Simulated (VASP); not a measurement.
KI, 2 atoms in the cell. It takes space group P4/mmm (No. 123, tetragonal). Conventional cell: a = 4.291 Å, b = 4.291 Å, c = 4.275 Å, α = 90.00°, β = 90.00°, γ = 90.00°. K (site symmetry 4/mmm) has 8 I at 3.71 Å and 6 K at 4.28 to 4.29 Å within 4.9 Å. I (site symmetry 4/mmm) has 8 K at 3.71 Å and 6 I at 4.28 to 4.29 Å within 4.9 Å.  This cell differs from its parent crystal: uniaxial z strain -0.4%.

- Program: VASP 6.6.1
- Task: single point
- Functional: HSE06
- Potentials or basis: VASP PAW PBE potentials, release 64 (K_sv, I)
- Cutoff: 520 eV
- k mesh: 4 × 4 × 4
- Occupations: gaussian, width 0.01 eV
- Spin: no spin polarisation
- Dipole correction: no
- Grid for exact exchange (PRECFOCK): Normal
- Further INCAR settings: ALGO = Normal; EDIFF = 1e-06; NBANDS = 15
- Share of exact exchange: 0.25
- Screening parameter: 0.2079 1/Å

Potentials or basis: VASP PAW PBE potentials, release 64 (K_sv, I).

The run is started by

```console
$ cat potpaw_PBE.64/K_sv/POTCAR potpaw_PBE.64/I/POTCAR > POTCAR
$ cp INCAR.step1 INCAR
$ mpirun -np 1 vasp_std > vasp.out
$ cp INCAR.step2 INCAR
$ mpirun -np 1 vasp_std > vasp.out
```

Hardware: 1 thread of AMD EPYC 7R13 Processor (Zen 3) (shared host).

Estimate the wall time of this run.

Wall time 11 min on 1 thread of AMD EPYC 7R13 Processor (Zen 3), on a shared host, peak memory 0.28 GiB. Counts: k points 18.
